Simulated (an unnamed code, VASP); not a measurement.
**BaS in VASP and in the unnamed code**

```xyz
4
Lattice="4.4124 0.0000 0.0000 -2.2062 3.8212 0.0000 0.0000 0.0000 7.7539" Properties=species:S:1:pos:R:3 pbc="T T T"
Ba    0.0000    2.5475    1.9385
Ba    2.2062    1.2737    5.8154
S     0.0000    0.0000    0.0000
S     0.0000    0.0000    3.8770
```

Alike in both runs: task single point; functional PBE; k mesh 8 × 8 × 6; occupations gaussian, width 0.05 eV; no spin polarisation.

|  | VASP | unnamed code |
| --- | --- | --- |
| version | VASP 6.6.1 | unnamed code |
| potentials or method | VASP PAW PBE potentials, release 64 (Ba_sv, S) | scalar-relativistic, plane waves, PAW |
| plane-wave cutoff (eV) | 520 | 420 |
| valence electrons in the cell | 32 | 32 |

|  | VASP | unnamed code | unnamed code less VASP |
| --- | --- | --- | --- |
| gap on the k mesh at the Fermi level (eV) | 1.91 | 1.98 | +0.073 |
| pressure (GPa) | 0.6 | 0.0 | -0.59 |

With one functional, cell and mesh, what is left measures potentials, basis and numerics.

Spin-orbit coupling is off throughout.

How long it took:

|  | VASP | unnamed code |
| --- | --- | --- |
| wall time | not given | 32 s |
| run on | 1 core | 2 threads |
| processor | Intel Xeon Platinum 8259CL (Skylake/Cascade Lake) | Arm Neoverse V2 |
| launch command | `mpirun -np 1 vasp_std > vasp.out` | `dft run input.yaml --threads 2 --pin off --max-ram 2662MiB --backend cpu --events-out ev --progress --plain --runs-dir out` |

Each time is that of a single run on a shared host, so it is rough. A time includes anything else that the run computed. The unnamed code was a development build.
